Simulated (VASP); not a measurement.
# NaH (Fm-3m) in VASP: further runs

The runs below take NaH through elastic constants, with PBEsol.

Everything below comes from runs of VASP 6.6.1. Logs are shortened: lines on timing, memory, paths and dates and some standing lists are left out, and cuts for length are marked.

### Step 1. The cell of the first run

It takes space group Fm-3m (No. 225, cubic). Conventional cell: a = 4.398 Å, b = 4.398 Å, c = 4.398 Å, α = 90.00°, β = 90.00°, γ = 90.00°. Na (site symmetry m-3m) has 6 H at 2.20 Å within 2.9 Å. Within 2.9 Å of H (site symmetry m-3m) lie 6 Na at 2.20 Å.

### Step 2. Elastic constants, PBEsol

File INCAR:

```
SYSTEM = NaH
ALGO = Normal
EDIFF = 1E-8
ENCUT = 600
GGA = PS
IBRION = 6
ISIF = 3
ISMEAR = 0
LASPH = .True.
LCHARG = .True.
LREAL = .False.
LWAVE = .False.
NELM = 60
NFREE = 2
NSW = 1
POTIM = 0.015
PREC = Accurate
SIGMA = 0.01
```

File KPOINTS:

```
k-points
0
Gamma
  8 8 8
  0 0 0
```

File POSCAR:

```
NaH
1.0
    0.0000000000      2.1989746742      2.1989746742
    2.1989746742      0.0000000000      2.1989746742
    2.1989746742      2.1989746742      0.0000000000
Na H
1 1
Direct
    0.0000000000      0.0000000000      0.0000000000
    0.5000000000      0.5000000000      0.5000000000
```

Potentials or basis: VASP PAW PBE potentials, release 64 (Na_pv, H).

The run is started by

```bash
$ cat potpaw_PBE.64/Na_pv/POTCAR potpaw_PBE.64/H/POTCAR > POTCAR
$ mpirun -np 1 vasp_std > vasp.out
```

OUTCAR:

```text
SYSTEM = NaH
   EDIFF = 1E-8
   ENCUT = 600
   GGA = PS
   IBRION = 6
   ISIF = 3
   ISMEAR = 0
   LASPH = .True.
   LREAL = .False.
   NELM = 60
   NFREE = 2
   NSW = 1
   POTIM = 0.015
   PREC = Accurate

 ion  position               nearest neighbor table
   1  0.000  0.000  0.000-
   2  0.500  0.500  0.500-

  LATTYP: Found a face centered cubic cell.
 ALAT       =     4.3979493484

  Lattice vectors:

 A1 = (   0.0000000000,   2.1989746742,   2.1989746742)
 A2 = (   2.1989746742,   0.0000000000,   2.1989746742)
 A3 = (   2.1989746742,   2.1989746742,   0.0000000000)

Analysis of symmetry for initial positions (statically):
=====================================================================
 Subroutine PRICEL returns:
 Original cell was already a primitive cell.

 Routine SETGRP: Setting up the symmetry group for a
 face centered cubic supercell.

 Subroutine GETGRP returns: Found 48 space group operations
 (whereof 48 operations were pure point group operations)
 out of a pool of 48 trial point group operations.

The static configuration has the point symmetry O_h .

Analysis of symmetry for dynamics (positions and initial velocities):
=====================================================================
 Subroutine PRICEL returns:
 Original cell was already a primitive cell.

 Routine SETGRP: Setting up the symmetry group for a
 face centered cubic supercell.

 Subroutine GETGRP returns: Found 48 space group operations
 (whereof 48 operations were pure point group operations)
 out of a pool of 48 trial point group operations.

The dynamic configuration has the point symmetry O_h .

 Subroutine INISYM returns: Found 48 space group operations
 (whereof 48 operations are pure point group operations),
 and found     1 'primitive' translations

----------------------------------------------------------------------------------------

                                     Primitive cell

  volume of cell :      21.2662

  direct lattice vectors                    reciprocal lattice vectors
     0.000000000  2.198974674  2.198974674    -0.227378699  0.227378699  0.227378699
     2.198974674  0.000000000  2.198974674     0.227378699 -0.227378699  0.227378699
     2.198974674  2.198974674  0.000000000     0.227378699  0.227378699 -0.227378699

  length of vectors
     3.109819808  3.109819808  3.109819808     0.393831459  0.393831459  0.393831459

  position of ions in fractional coordinates (direct lattice)
     0.000000000  0.000000000  0.000000000
     0.500000000  0.500000000  0.500000000

  ion indices of the primitive-cell ions
   primitive index   ion index
                 1           1
                 2           2

----------------------------------------------------------------------------------------

 KPOINTS: k-points

Automatic generation of k-mesh.
 Grid dimensions read from file:
 generate k-points for:    8    8    8

 Generating k-lattice:

  Cartesian coordinates                     Fractional coordinates (reciprocal lattice)
    -0.028422337  0.028422337  0.028422337     0.125000000  0.000000000  0.000000000
[... 100 lines left out ...]

 number of electron       8.0000003 magnetization

 Free energy of the ion-electron system (eV)
  ---------------------------------------------------
  ext. energy  EPLUGINS =         0.00000000
  ---------------------------------------------------
  free energy    TOTEN  =        -4.92391469 eV

  energy without entropy =       -4.92391469  energy(sigma->0) =       -4.92391469

------------------------ aborting loop because EDIFF is reached ----------------------------------------

  FORCE on cell =-STRESS in cart. coord.  units (eV):
  Direction    XX          YY          ZZ          XY          YZ          ZX
  --------------------------------------------------------------------------------------
  -------------------------------------------------------------------------------------
  Total        1.3418246      1.3418246      1.3418246     -0.0000000     -0.0000000      0.0000000
  in kB      101.0917350    101.0917350    101.0917350     -0.0000000     -0.0000000      0.0000000
  external PRESSURE =     101.0917350 kB  Pullay stress =       0.0000000 kB
[... 89 lines left out ...]
  FREE ENERGIE OF THE ION-ELECTRON SYSTEM (eV)
  ---------------------------------------------------
  free  energy   TOTEN  =        -4.9019277660 eV

  energy  without entropy=       -4.9019277660  energy(sigma->0) =       -4.90192777

[... ionic steps 4 to 14 ...]

--------------------------------------- Ionic step       15  -------------------------------------------

 number of electron       8.0000001 magnetization

------------------------ aborting loop because EDIFF is reached ----------------------------------------
[... 67 lines left out ...]
--------------------------------------- Ionic step       17  -------------------------------------------

 number of electron       8.0000002 magnetization

 Free energy of the ion-electron system (eV)
  ---------------------------------------------------
  ext. energy  EPLUGINS =         0.00000000
  ---------------------------------------------------
  free energy    TOTEN  =        -4.92366452 eV

  energy without entropy =       -4.92366452  energy(sigma->0) =       -4.92366452

 E-fermi :   0.0283     XC(G=0):  -8.9159

 val. band max:       -0.0279337420   @ k =   0.5000   0.2500  -0.2500
 cond. band min:       4.0030307415   @ k =   0.5000   0.0000   0.0000
 fundamental gap:      4.0309644835
 Fermi energy:         0.0282827833

 k-point     1 :       0.0000    0.0000    0.0000
  band No.  band energies     occupation
      1     -21.6188      2.00000
      2     -21.6188      2.00000
      3     -21.6188      2.00000
      4      -4.6196      2.00000
      5      13.1464      0.00000
      6      17.5761      0.00000
      7      17.5761      0.00000
      8      17.5772      0.00000
[... 243 lines left out ...]
 k-point    24 :      -0.3750    0.2500    0.1250
  band No.  band energies     occupation
      1     -21.8247      2.00000
      2     -21.7053      2.00000
      3     -21.6646      2.00000
      4      -0.6062      2.00000
      5       4.9379      0.00000
      6       8.7563      0.00000
      7      12.8058      0.00000
      8      17.6993      0.00000

 [... further k-points ...]
[... 5 lines left out ...]
  --------------------------------------------------------------------------------------
  -------------------------------------------------------------------------------------
  Total        1.3440910      1.3415065      1.3415065      0.0000000      0.0000000      0.0000000
  in kB      101.2624826    101.0677733    101.0677733      0.0000000      0.0000000      0.0000000
  external PRESSURE =     101.1326764 kB  Pullay stress =       0.0000000 kB
[... 17 lines left out ...]
  FREE ENERGIE OF THE ION-ELECTRON SYSTEM (eV)
  ---------------------------------------------------
  free  energy   TOTEN  =        -4.9236645215 eV

  energy  without entropy=       -4.9236645215  energy(sigma->0) =       -4.92366452

 INTERNAL STRAIN TENSORS FROM STRAINED CELLS
 ============================================

 INTERNAL STRAIN TENSOR FOR ION    1 for displacements in x,y,z  (eV/Angst):
          X           Y           Z          XY          YZ          ZX
  --------------------------------------------------------------------------------
  x     0.00000     0.00000    -0.00000     0.00000    -0.00000    -0.00000
  y    -0.00000     0.00000     0.00000    -0.00000     0.00000     0.00000
  z     0.00000     0.00000    -0.00000     0.00000    -0.00000     0.00000

 INTERNAL STRAIN TENSORS FROM DISPLACED ATOMS
 ============================================

 INTERNAL STRAIN TENSOR FOR ION    1 for displacements in x,y,z  (eV/Angst):
          X           Y           Z          XY          YZ          ZX
  --------------------------------------------------------------------------------
  x     0.00000     0.00000     0.00000     0.00000     0.00000     0.00000
  y     0.00000     0.00000     0.00000     0.00000     0.00000     0.00000
  z     0.00000     0.00000     0.00000     0.00000     0.00000     0.00000

 INTERNAL STRAIN TENSOR FOR ION    2 for displacements in x,y,z  (eV/Angst):
          X           Y           Z          XY          YZ          ZX
  --------------------------------------------------------------------------------
  x     0.00000     0.00000     0.00000     0.00000     0.00000     0.00000
  y     0.00000     0.00000     0.00000     0.00000     0.00000     0.00000
  z     0.00000     0.00000     0.00000     0.00000     0.00000     0.00000

 Eigenvectors and eigenvalues of the dynamical matrix
 ----------------------------------------------------

   1 f  =   23.820943 THz   149.671402 2PiTHz  794.581143 cm-1    98.515462 meV
             X         Y         Z           dx          dy          dz
      0.000000  0.000000  0.000000     0.000000    0.204502    0.000000
      2.198975  2.198975  2.198975     0.000000   -0.978866    0.000000
[... 21 lines left out ...]
   6 f/i=    0.008152 THz     0.051220 2PiTHz    0.271917 cm-1     0.033713 meV
             X         Y         Z           dx          dy          dz
      0.000000  0.000000  0.000000    -0.953037   -0.220321   -0.036856
      2.198975  2.198975  2.198975    -0.199105   -0.046029   -0.007700

--------------------------------------------------------------------------------------------------------

 ELASTIC MODULI CONTR FROM IONIC RELAXATION (kBar)
 Direction    XX          YY          ZZ          XY          YZ          ZX
 --------------------------------------------------------------------------------
 XX           0.0000      0.0000      0.0000      0.0000      0.0000      0.0000
 YY           0.0000      0.0000      0.0000      0.0000      0.0000      0.0000
 ZZ           0.0000      0.0000      0.0000      0.0000      0.0000      0.0000
 XY           0.0000      0.0000      0.0000      0.0000      0.0000      0.0000
 YZ           0.0000      0.0000      0.0000      0.0000      0.0000      0.0000
 ZX           0.0000      0.0000      0.0000      0.0000      0.0000      0.0000
 --------------------------------------------------------------------------------

 TOTAL ELASTIC MODULI (kBar)
 Direction    XX          YY          ZZ          XY          YZ          ZX
 --------------------------------------------------------------------------------
 XX        1099.3697    171.1483    171.1483     -0.0000      0.0000      0.0000
 YY         171.1483   1099.3697    171.1483     -0.0000      0.0000      0.0000
 ZZ         171.1483    171.1483   1099.3697      0.0000     -0.0000      0.0000
 XY          -0.0000     -0.0000      0.0000    260.5787      0.0000     -0.0000
 YZ           0.0000      0.0000     -0.0000      0.0000    260.5787      0.0000
 ZX           0.0000      0.0000      0.0000     -0.0000      0.0000    260.5787
 --------------------------------------------------------------------------------
```

Run time: 6.5 min. Hardware: 1 thread of Intel Xeon 8259CL, shared host; peak memory 0.21 GiB.

What came out:

| Quantity | Value |
| --- | --- |
| Elastic constants C11, C12, C44 | 120, 27, 26 GPa |
| Voigt bulk modulus | 58 GPa |
| Highest phonon frequency at Γ, LO-TO splitting left out | 795 cm⁻¹ |

Phonon frequencies in cm⁻¹ (negative: imaginary):
```tsv
q point	frequencies
(0.000, 0.000, 0.000)	0 0 0 795 795 795
```

Elastic tensor in Voigt notation (GPa, in the Cartesian axes of the cell as first typed):
```
120  27  27   0   0   0
 27 120  27   0   0   0
 27  27 120   0   0   0
  0   0   0  26   0   0
  0   0   0   0  26   0
  0   0   0   0   0  26
```

Clamped-ion elastic tensor (GPa):
```
120  27  27   0   0   0
 27 120  27   0   0   0
 27  27 120   0   0   0
  0   0   0  26   0   0
  0   0   0   0  26   0
  0   0   0   0   0  26
```

Pressure term: the cell is under a pressure of 10.1 GPa, the mean of the first three numbers on OUTCAR's first "in kB" line. VASP's IBRION = 6 tables leave the pressure out of the nine constants of the upper-left block (C11, C12, …, C33). This is a convention, and it matters only for a stressed cell: the moduli and the test of stability need the slopes of stress against strain, which include it. So 10.1 GPa was added to those nine, and the others, such as C44, are unchanged. That makes C11 120 GPa in place of 110, and the Voigt bulk modulus 58 GPa in place of 48. The table in the OUTCAR excerpt is as VASP printed it.

Caveat: the cell is under stress, which shifts elastic constants; the PAW data sets were made with another functional, which shifts forces and pressure a little.

### Step 3. Elastic constants, PBEsol

This run uses another cell than the first one, of 13.75 Å³/atom, 1.293 times its volume.

File INCAR:

```
PREC = Accurate
ENCUT = 600
EDIFF = 1E-8
ISMEAR = 0
SIGMA = 0.01
LREAL = False
LASPH = True
NELM = 100
ALGO = Normal
ISIF = 3
LWAVE = False
LCHARG = False
GGA = PS
IBRION = 6
NFREE = 2
POTIM = 0.015
NSW = 1
```

File KPOINTS:

```
regular mesh
0
Gamma
  8 8 8
```

File POSCAR:

```
NaH
1.0
    0.0000000000      2.3956745027      2.3956745027
    2.3956745027      0.0000000000      2.3956745027
    2.3956745027      2.3956745027      0.0000000000
Na H
1 1
Direct
    0.0000000000      0.0000000000      0.0000000000
    0.5000000000      0.5000000000      0.5000000000
```

Potentials or basis: VASP PAW PBE potentials, release 64 (Na_pv, H).

The run is started by

```bash
$ cat potpaw_PBE.64/Na_pv/POTCAR potpaw_PBE.64/H/POTCAR > POTCAR
$ mpirun -np 1 vasp_std > vasp.out
```

Run time: 5.2 min. Hardware: 1 thread of Intel Xeon 8259CL, shared host; peak memory 0.22 GiB.

The run converged. Its results:

| Property | Result |
| --- | --- |
| Elastic constants C11, C12, C44 | 48, 12, 22 GPa |
| Voigt bulk modulus | 24 GPa |
| Highest phonon frequency at Γ, LO-TO splitting left out | 525 cm⁻¹ |

Phonon frequencies in cm⁻¹ (negative: imaginary):
| q point | frequencies |
| --- | --- |
| (0.000, 0.000, 0.000) | -1 -1 -1 525 525 525 |

Elastic tensor in Voigt notation (GPa, in the Cartesian axes of the cell as first typed):
```
48 12 12  0  0  0
12 48 12  0  0  0
12 12 48  0  0  0
 0  0  0 22  0  0
 0  0  0  0 22  0
 0  0  0  0  0 22
```

Clamped-ion elastic tensor (GPa):
```
48 12 12  0  0  0
12 48 12  0  0  0
12 12 48  0  0  0
 0  0  0 22  0  0
 0  0  0  0 22  0
 0  0  0  0  0 22
```

Caveat: the PAW data sets were made with another functional, which shifts forces and pressure a little.
